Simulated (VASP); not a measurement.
# LaSc in VASP: further runs

The runs below take LaSc through single point, relaxation of cell and atoms, with LDA.

Everything below comes from runs of VASP 6.6.1. Logs are shortened: lines on timing, memory, paths and dates and some standing lists are left out, and cuts for length are marked.

## (1) The cell of the first run

The structure is hexagonal, space group P6_3/mmc (No. 194). The conventional cell has a = 3.405 Å, b = 3.405 Å, c = 10.620 Å, α = 90.00°, β = 90.00°, γ = 120.00°. Sc (site symmetry -6m2) has 6 La at 3.30 Å and 6 Sc at 3.41 Å within 4.3 Å. Within 4.3 Å of La (site symmetry -3m) lie 6 Sc at 3.30 Å and 6 La at 3.41 Å.

## (2) Single point, LDA

Contents of INCAR:

```
SYSTEM = LaSc
PREC = Accurate
ENCUT = 520
EDIFF = 1E-7
ISMEAR = -1
SIGMA = 0.1
LREAL = .False.
LASPH = .True.
NELM = 100
ALGO = Normal
ISIF = 2
LWAVE = .False.
LCHARG = .True.
GGA = CA
LELF = .True.
LVHAR = .True.
NBANDS = 30
```

Contents of KPOINTS:

```
Automatic mesh
0
Gamma
  6 6 2
  0 0 0
```

Contents of POSCAR:

```
LaSc
1.0
    3.4052262216      0.0000000000      0.0000000000
   -1.7026131108      2.9490124136      0.0000000000
    0.0000000000      0.0000000000     10.6195246757
Sc La
2 2
Direct
    0.3333333333      0.6666666667      0.2500000000
    0.6666666667      0.3333333333      0.7500000000
    0.0000000000      0.0000000000      0.0000000000
    0.0000000000      0.0000000000      0.5000000000
```

Potentials or basis: VASP PAW LDA potentials, release 64 (Sc_sv, La).

On the command line:

```bash
> cat potpaw_LDA.64/Sc_sv/POTCAR potpaw_LDA.64/La/POTCAR > POTCAR
> mpirun -np 1 vasp_std > vasp.out
```

OUTCAR:

```text
SYSTEM = LaSc
   PREC = Accurate
   ENCUT = 520
   EDIFF = 1E-7
   ISMEAR = -1
   LREAL = .False.
   LASPH = .True.
   NELM = 100
   ISIF = 2
   GGA = CA

 ion  position               nearest neighbor table
   1  0.333  0.667  0.250-   3 3.30   4 3.30   3 3.30   4 3.30   3 3.30   4 3.30
   2  0.667  0.333  0.750-   3 3.30   4 3.30   3 3.30   4 3.30   3 3.30   4 3.30
   3  0.000  0.000  0.000-   1 3.30   2 3.30   2 3.30   1 3.30   2 3.30   1 3.30
   4  0.000  0.000  0.500-   1 3.30   2 3.30   2 3.30   1 3.30   2 3.30   1 3.30

  LATTYP: Found a hexagonal cell.
 ALAT       =     3.4052262216
 C/A-ratio  =     3.1185959418

  Lattice vectors:

 A1 = (   3.4052262216,   0.0000000000,   0.0000000000)
 A2 = (  -1.7026131108,   2.9490124136,   0.0000000000)
 A3 = (   0.0000000000,   0.0000000000,  10.6195246757)

Analysis of symmetry for initial positions (statically):
=====================================================================
 Subroutine PRICEL returns:
 Original cell was already a primitive cell.

 Routine SETGRP: Setting up the symmetry group for a
 hexagonal supercell.

 Subroutine GETGRP returns: Found 24 space group operations
 (whereof 12 operations were pure point group operations)
 out of a pool of 24 trial point group operations.

The static configuration has the point symmetry D_3d.
 The point group associated with its full space group is D_6h.

Analysis of symmetry for dynamics (positions and initial velocities):
=====================================================================
 Subroutine PRICEL returns:
 Original cell was already a primitive cell.

 Routine SETGRP: Setting up the symmetry group for a
 hexagonal supercell.

 Subroutine GETGRP returns: Found 24 space group operations
 (whereof 12 operations were pure point group operations)
 out of a pool of 24 trial point group operations.

The dynamic configuration has the point symmetry D_3d.
 The point group associated with its full space group is D_6h.

 Subroutine INISYM returns: Found 24 space group operations
 (whereof 12 operations are pure point group operations),
 and found     1 'primitive' translations

----------------------------------------------------------------------------------------

                                     Primitive cell

  volume of cell :     106.6418

  direct lattice vectors                    reciprocal lattice vectors
     3.405226222  0.000000000  0.000000000     0.293666246  0.169548286  0.000000000
[... 79 lines left out ...]
   EDIFF  = 0.1E-06   stopping-criterion for ELM
   LREAL  =      F    real-space projection
   EDIFFG = 0.1E-05   stopping-criterion for IOM
   NSW    =      0    number of steps for IOM
   IBRION =     -1    ionic relax: 0-MD 1-quasi-New 2-CG
   NFREE  =      0    steps in history (QN), initial steepest desc. (CG)
   ISIF   =      2    stress and relaxation
   ISYM   =      2    0-nonsym 1-usesym 2-fastsym
   POTIM  = 0.5000    time-step for ionic-motion
   TEBEG  =    0.0;   TEEND  =   0.0 temperature during run
   PSTRESS=    0.0 pullay stress
   NELECT =      44.0000    total number of electrons
   NUPDOWN=      -1.0000    fix difference up-down
   EMIN   =  10.00;   EMAX   =-10.00  energy-range for DOS
   EFERMI =   0.00;   METHOD = LEGACY
   ISMEAR =    -1;   SIGMA  =   0.10  broadening in eV -4-tet -1-fermi 0-gaus
   EFERMI_NEDOS =   21; number of points for ismear=-14 and -15
   IALGO  =     38    algorithm
   IMIX   =      4    mixing-type and parameters
     AMIX     =   0.40;   BMIX     =  1.00
     AMIX_MAG =   1.60;   BMIX_MAG =  1.00
  volume/ion in A,a.u.               =      26.66       179.91
  Fermi-wavevector in a.u.,A,eV,Ry     =   1.218755  2.303114 20.209610  1.485364
  Thomas-Fermi vector in A             =   2.354031
   LORBIT       =      0    0 simple, 1 ext, 2 COOP (PROOUT), +10 PAW based schemes
   GGA     = CA    functional components
   LHFCALC =     F    Hartree Fock is set to
   AEXX    =    0.0000 exact exchange contribution
   IVDW    =     0    specifies the selected vdW correction
   LEPSILON=     F    determine dielectric tensor
   LRPA    =     F    only Hartree local field effects (RPA)
 non-spin polarized calculation
  energy-cutoff  :      520.00
  volume of cell :      106.64
 maximum number of plane-waves:      2889
 NGX is ok and might be reduce to    28

 number of electron      44.0000005 magnetization

 Free energy of the ion-electron system (eV)
  ---------------------------------------------------
  ext. energy  EPLUGINS =         0.00000000
  ---------------------------------------------------
  free energy    TOTEN  =       -24.48823034 eV

  energy without entropy =      -24.31747406  energy(sigma->0) =      -24.40285220

 E-fermi :   7.2760     XC(G=0): -10.5237

 val. band max:        7.1803157813   @ k =   0.1667   0.0000   0.0000
 cond. band min:       7.2826128121   @ k =   0.3333   0.3333   0.0000
 fundamental gap:      0.1022970307
 Fermi energy:         7.2759911306

 k-point     1 :       0.0000    0.0000    0.0000
  band No.  band energies     occupation
      1     -41.6126      2.00000
      2     -41.6125      2.00000
      3     -25.0482      2.00000
      4     -25.0359      2.00000
      5     -20.6811      2.00000
      6     -20.6485      2.00000
[... 451 lines left out ...]
     29       9.1583      0.00000
     30       9.1665      0.00000

------------------------ aborting loop because EDIFF is reached ----------------------------------------

  FORCE on cell =-STRESS in cart. coord.  units (eV):
  Direction    XX          YY          ZZ          XY          YZ          ZX
  --------------------------------------------------------------------------------------
  -------------------------------------------------------------------------------------
  Total       -0.0300413     -0.0300413      0.0239648      0.0000000      0.0000000      0.0000000
  in kB       -0.4513384     -0.4513384      0.3600443      0.0000000      0.0000000      0.0000000
  external PRESSURE =      -0.1808775 kB  Pullay stress =       0.0000000 kB

 VOLUME and BASIS-vectors are now :
 -----------------------------------------------------------------------------
  energy-cutoff  :      520.00
  volume of cell :      106.64
      direct lattice vectors                 reciprocal lattice vectors
     3.405226222  0.000000000  0.000000000     0.293666246  0.169548286  0.000000000
    -1.702613111  2.949012414  0.000000000     0.000000000  0.339096572  0.000000000
     0.000000000  0.000000000 10.619524676     0.000000000  0.000000000  0.094166173

 POSITION                                       TOTAL-FORCE (eV/Angst)
 -----------------------------------------------------------------------------------
     -0.00000      1.96601      2.65488         0.000000      0.000000     -0.000000
      1.70261      0.98300      7.96464        -0.000000      0.000000     -0.000000
      0.00000      0.00000      0.00000         0.000000      0.000000      0.000000
      0.00000      0.00000      5.30976         0.000000      0.000000      0.000000
 -----------------------------------------------------------------------------------
    total drift:                               -0.000000      0.000000     -0.000000

  FREE ENERGIE OF THE ION-ELECTRON SYSTEM (eV)
  ---------------------------------------------------
  free  energy   TOTEN  =       -24.4882303424 eV

  energy  without entropy=      -24.3174740627  energy(sigma->0) =      -24.40285220
```

stdout:

```text
POSCAR found type information on POSCAR ScLa
 POSCAR found :  2 types and       4 ions
 scaLAPACK will be used
 LDA part: xc-table for (Slater(with rela. corr.)+CA(PZ))
 , standard interpolation
 POSCAR, INCAR and KPOINTS ok, starting setup
 FFT: planning ... GRIDC
 FFT: planning ... GRID_SOFT
 FFT: planning ... GRID
 WAVECAR not read
 entering main loop
```

Run time: 2.1 min. Hardware: 1 thread of Intel Xeon 8259CL, shared host; peak memory 0.19 GiB.

Results:

```
Free energy            : -24.4882 eV
Pressure               : 0.0 GPa
Band gap on the k mesh : zero (bands 22 and 23 overlap by 1.23 eV)
```

Stress tensor (GPa, compression positive):
```
-0.05  0.00  0.00
 0.00 -0.05  0.00
 0.00  0.00  0.04
```

Levels at points of the mesh, in eV from the Fermi level:
```csv
k point,band 18,band 19,band 20,band 21,band 22,band 23,band 24,band 25,band 26,band 27
"(0.00, 0.00, 0.00)",-2.65,-1.88,-1.69,0.62,0.64,1.22,1.22,1.25,1.29,1.39
"(0.50, 0.00, 0.00)",-1.91,-1.87,-1.28,-0.92,-0.77,0.42,0.66,0.85,1.07,1.09
"(0.00, 0.00, 0.50)",-3.67,-1.64,-1.64,1.03,1.03,1.29,1.29,1.32,1.33,1.47
"(0.50, 0.00, 0.50)",-2.04,-1.82,-1.82,-0.96,-0.96,0.75,0.75,1.11,1.11,1.34
```

Caveat: spin-orbit coupling is left out, which moves the levels of the heavy elements.

## (3) Relaxation of cell and atoms, LDA

This run uses another cell than the first one, of 22.68 Å³/atom.

Contents of INCAR:

```
SYSTEM = LaSc
  ALGO = Normal
  EDIFF = 1E-6
  EDIFFG = -0.01
  ENCUT = 600
  GGA = CA
  IBRION = 2
  ISIF = 3
  ISMEAR = -1
  LASPH = .TRUE.
  LCHARG = .FALSE.
  LREAL = .FALSE.
  LWAVE = .FALSE.
  NELM = 60
  NSW = 60
  PREC = Accurate
  SIGMA = 0.1
```

Contents of KPOINTS:

```
k-points
0
G
  6 6 2
  0 0 0
```

Contents of POSCAR:

```
LaSc
1.0
    3.4862920000      0.0000000000      0.0000000000
   -1.7431460000      3.0192200000      0.0000000000
    0.0000000000      0.0000000000      8.6172430000
Sc La
2 2
Direct
    0.3333000000      0.6667000000      0.2500000000
    0.6666000000      0.3333000000      0.7500000000
    0.0000000000      0.0000000000      0.0000000000
    0.0000000000      0.0000000000      0.5000000000
```

Potentials or basis: VASP PAW LDA potentials, release 64 (Sc_sv, La).

On the command line:

```bash
> cat potpaw_LDA.64/Sc_sv/POTCAR potpaw_LDA.64/La/POTCAR > POTCAR
> mpirun -np 1 vasp_std > vasp.out
```

OUTCAR:

```text
SYSTEM = LaSc
   EDIFF = 1E-6
   EDIFFG = -0.01
   ENCUT = 600
   GGA = CA
   IBRION = 2
   ISIF = 3
   ISMEAR = -1
   LASPH = .TRUE.
   LREAL = .FALSE.
   NELM = 60
   NSW = 60
   PREC = Accurate

 ion  position               nearest neighbor table
   1  0.333  0.667  0.250-   3 2.95   4 2.95   3 2.95   4 2.95   3 2.95   4 2.95
   2  0.667  0.333  0.750-   3 2.95   4 2.95   3 2.95   4 2.95   3 2.95   4 2.95
   3  0.000  0.000  0.000-   2 2.95   1 2.95   2 2.95   1 2.95   2 2.95   1 2.95
   4  0.000  0.000  0.500-   2 2.95   1 2.95   2 2.95   1 2.95   2 2.95   1 2.95

  LATTYP: Found a hexagonal cell.
 ALAT       =     3.4862920000
 C/A-ratio  =     2.4717502148

  Lattice vectors:

 A1 = (   3.4862920000,   0.0000000000,   0.0000000000)
 A2 = (  -1.7431460000,   3.0192200000,   0.0000000000)
 A3 = (   0.0000000000,   0.0000000000,   8.6172430000)
[... 491 lines left out ...]
  free energy    TOTEN  =       -24.48455104 eV

  energy without entropy =      -24.31395976  energy(sigma->0) =      -24.39925540

 E-fermi :   7.2878     XC(G=0): -10.5290

 val. band max:        7.1927596891   @ k =   0.0000   0.1667   0.0000
 cond. band min:       7.2925444687   @ k =   0.3333   0.3333   0.0000
 fundamental gap:      0.0997847796
 Fermi energy:         7.2877841673

 k-point     1 :       0.0000    0.0000    0.0000
  band No.  band energies     occupation
      1     -41.5982      2.00000
      2     -41.5981      2.00000
      3     -25.0364      2.00000
      4     -25.0241      2.00000
      5     -20.6680      2.00000
      6     -20.6353      2.00000
[... 685 lines left out ...]
     25       8.3570      0.00005
     26       8.3571      0.00005

 [... further k-points ...]

------------------------ aborting loop because EDIFF is reached ----------------------------------------

  FORCE on cell =-STRESS in cart. coord.  units (eV):
  Direction    XX          YY          ZZ          XY          YZ          ZX
  --------------------------------------------------------------------------------------
  -------------------------------------------------------------------------------------
  Total        0.0277515      0.0280007     -0.0201888      0.0000000      0.0000000      0.0000000
  in kB        0.4174489      0.4211977     -0.3036874      0.0000000      0.0000000      0.0000000
  external PRESSURE =       0.1783197 kB  Pullay stress =       0.0000000 kB
[... 19 lines left out ...]
  FREE ENERGIE OF THE ION-ELECTRON SYSTEM (eV)
  ---------------------------------------------------
  free  energy   TOTEN  =       -24.4845510408 eV

  energy  without entropy=      -24.3139597642  energy(sigma->0) =      -24.39925540

 reached required accuracy - stopping structural energy minimisation
```

CONTCAR:

```text
LaSc
   1.00000000000000
     3.4026031382762465    0.0000000000000000    0.0000000000000000
    -1.7013015691381232    2.9466802372504928    0.0000000000000000
     0.0000000000000000    0.0000000000000000   10.6230437597771683
  Sc              La
     2     2
Direct
     0.3333013574246930    0.6666944317370378    0.2500000000000000
     0.6666069256876550    0.3333055682629622    0.7500000000000000
     0.9999958584438278    0.0000000000000000    0.0000000000000000
     0.9999958584438278    0.0000000000000000    0.5000000000000000

  0.00000000E+00  0.00000000E+00  0.00000000E+00
  0.00000000E+00  0.00000000E+00  0.00000000E+00
  0.00000000E+00  0.00000000E+00  0.00000000E+00
  0.00000000E+00  0.00000000E+00  0.00000000E+00
```

It took 16 min on 1 thread of Intel Xeon 8259CL, shared host; peak memory 0.22 GiB.

Results:

```yaml
Free_energy: -24.4846 eV
Relaxed_volume: 26.63 Å³/atom
Relaxed_cell: a = 3.403 Å, b = 3.403 Å, c = 10.623 Å, α = 90.00°, β = 90.00°, γ = 120.00°
Space_group_after_relaxing_to_0.1_Å: P6_3/mmc (No. 194)
Energy_gained_by_relaxing: 365.6 meV/atom
Ionic_steps: 9
Pressure_after_relaxing: 0.0 GPa
Band_gap_on_the_k_mesh: zero (bands 22 and 23 overlap by 1.23 eV)
```

Step by step:
| step | energy change (eV) | largest force (eV/Å) | pressure (GPa) | volume (Å³) |
| --- | --- | --- | --- | --- |
| 1 | 0.0000 | 0.0002 | 9.84 | 90.70 |
| 2 | -1.3468 | 0.0002 | -1.05 | 109.35 |
| 3 | -1.3584 | 0.0002 | -2.82 | 115.49 |
| 4 | -1.3707 | 0.0002 | -2.19 | 113.10 |
| 5 | -1.4597 | 0.0002 | -0.48 | 107.87 |
| 6 | -1.4622 | 0.0002 | -0.10 | 106.93 |
| 7 | -1.4622 | 0.0002 | -0.07 | 106.81 |
| 8 | -1.4623 | 0.0001 | 0.00 | 106.60 |
| 9 | -1.4623 | 0.0002 | 0.02 | 106.51 |

Final structure:
```
Sc La
1.0
     3.40260    0.00000    0.00000
    -1.70130    2.94668    0.00000
     0.00000    0.00000   10.62304
Sc La
2 2
Cartesian
  -0.0002 1.9645 2.6558
  1.7011 0.9821 7.9673
  3.4026 0.0000 0.0000
  3.4026 0.0000 5.3115
```

Levels at points of the mesh, in eV from the Fermi level:
```csv
k point,band 18,band 19,band 20,band 21,band 22,band 23,band 24,band 25,band 26
"(0.00, 0.00, 0.00)",-2.66,-1.87,-1.69,0.62,0.63,1.22,1.22,1.26,1.26
"(0.50, 0.00, 0.00)",-1.92,-1.87,-1.29,-0.92,-0.77,0.42,0.65,0.85,1.08
"(0.00, 0.50, 0.00)",-1.92,-1.87,-1.29,-0.92,-0.77,0.42,0.65,0.85,1.09
"(0.00, 0.00, 0.50)",-3.67,-1.64,-1.64,1.03,1.03,1.30,1.30,1.30,1.30
"(0.50, 0.00, 0.50)",-2.04,-1.82,-1.82,-0.97,-0.97,0.75,0.75,1.34,1.34
"(0.00, 0.50, 0.50)",-2.04,-1.82,-1.82,-0.97,-0.97,0.75,0.75,1.34,1.34
```

Caveat: the k points lie up to 0.36 Å⁻¹ apart in the final cell, too coarse for converged energies and pressures of a metal; the volume moved by over 15 % at a fixed basis, so the end points are rough; spin-orbit coupling is left out, which moves the levels of the heavy elements.

## (4) Relaxation of cell and atoms, LDA

This run uses another cell than the first one, of 22.68 Å³/atom.

Contents of INCAR:

```
ALGO     = Normal         # electronic algorithm
EDIFF    = 1E-7           # SCF threshold, eV
EDIFFG   = -0.01          # ionic threshold
ENCUT    = 600            # plane-wave cutoff, eV
GGA      = CA             # functional
IBRION   = 2              # ionic algorithm
ISIF     = 3              # what is computed and relaxed
ISMEAR   = -1             # smearing method
LASPH    = True           # aspherical terms in the spheres
LCHARG   = False          # write CHGCAR
LREAL    = False          # projectors in reciprocal space
LWAVE    = False          # write WAVECAR
NELM     = 60             # most SCF steps
NSW      = 60             # ionic steps
PREC     = Accurate       # precision mode
SIGMA    = 0.1            # smearing width, eV
```

Contents of KPOINTS:

```
k-points
0
Gamma
  6 6 2
```

POSCAR is that of step 3.

On the command line:

```bash
> cat potpaw_LDA.64/Sc_sv/POTCAR potpaw_LDA.64/La/POTCAR > POTCAR
> mpirun -np 1 vasp_std > vasp.out
```

Wall time 22 min (1 thread of Intel Xeon 8259CL, shared host); peak memory 0.22 GiB.

It converged, with:

* Free energy: -24.4845 eV
* Relaxed volume: 26.66 Å³/atom
* Relaxed cell: a = 3.403 Å, b = 3.403 Å, c = 10.632 Å, α = 90.00°, β = 90.00°, γ = 120.00°
* Space group after relaxing (to 0.1 Å): P6_3/mmc (No. 194)
* Energy gained by relaxing: 365.6 meV/atom
* Ionic steps: 8
* Pressure after relaxing: 0.0 GPa
* Band gap on the k mesh: zero (bands 22 and 23 overlap by 1.23 eV)

Stress tensor (GPa, compression positive):
```
 0.03  0.00  0.00
 0.00  0.03  0.00
 0.00  0.00 -0.06
```

Step by step:
| step | energy change (eV) | largest force (eV/Å) | pressure (GPa) | volume (Å³) |
| --- | --- | --- | --- | --- |
| 1 | 0.0000 | 0.0002 | 9.85 | 90.70 |
| 2 | -1.3468 | 0.0002 | -1.04 | 109.35 |
| 3 | -1.3569 | 0.0002 | -2.86 | 115.65 |
| 4 | -1.3706 | 0.0002 | -2.19 | 113.11 |
| 5 | -1.4597 | 0.0002 | -0.49 | 107.89 |
| 6 | -1.4622 | 0.0002 | -0.12 | 106.95 |
| 7 | -1.4622 | 0.0002 | -0.07 | 106.83 |
| 8 | -1.4623 | 0.0002 | 0.00 | 106.63 |

Final structure:
```cif
data_structure
_symmetry_space_group_name_H-M 'P 1'
_symmetry_Int_Tables_number 1
_cell_length_a 3.4030
_cell_length_b 3.4030
_cell_length_c 10.6319
_cell_angle_alpha 90.000
_cell_angle_beta 90.000
_cell_angle_gamma 120.000
_cell_volume 106.63
loop_
_atom_site_label
_atom_site_type_symbol
_atom_site_fract_x
_atom_site_fract_y
_atom_site_fract_z
_atom_site_occupancy
Sc1 Sc 0.33330 0.66670 0.25000 1
Sc2 Sc 0.66661 0.33330 0.75000 1
La1 La 0.00000 0.00000 0.00000 1
La2 La 0.00000 0.00000 0.50000 1
```

Levels at points of the mesh, in eV from the Fermi level:
| k point | band 20 | band 21 | band 22 | band 23 | band 24 | band 25 |
| --- | --- | --- | --- | --- | --- | --- |
| (0.00, 0.00, 0.00) | -1.69 | 0.62 | 0.62 | 1.22 | 1.22 | 1.26 |
| (0.50, 0.00, 0.00) | -1.29 | -0.92 | -0.77 | 0.41 | 0.65 | 0.85 |
| (0.00, 0.50, 0.00) | -1.29 | -0.92 | -0.77 | 0.41 | 0.65 | 0.85 |
| (0.00, 0.00, 0.50) | -1.64 | 1.03 | 1.03 | 1.30 | 1.30 | 1.30 |
| (0.50, 0.00, 0.50) | -1.82 | -0.97 | -0.97 | 0.75 | 0.75 | 1.19 |
| (0.00, 0.50, 0.50) | -1.82 | -0.97 | -0.97 | 0.75 | 0.75 | 1.33 |

Caveat: the k points lie up to 0.36 Å⁻¹ apart in the final cell, too coarse for converged energies and pressures of a metal; the volume moved by over 15 % at a fixed basis, so the end points are rough; spin-orbit coupling is left out, which moves the levels of the heavy elements.

The gap in the log of VASP goes by the Fermi energy; the results here count the filled bands.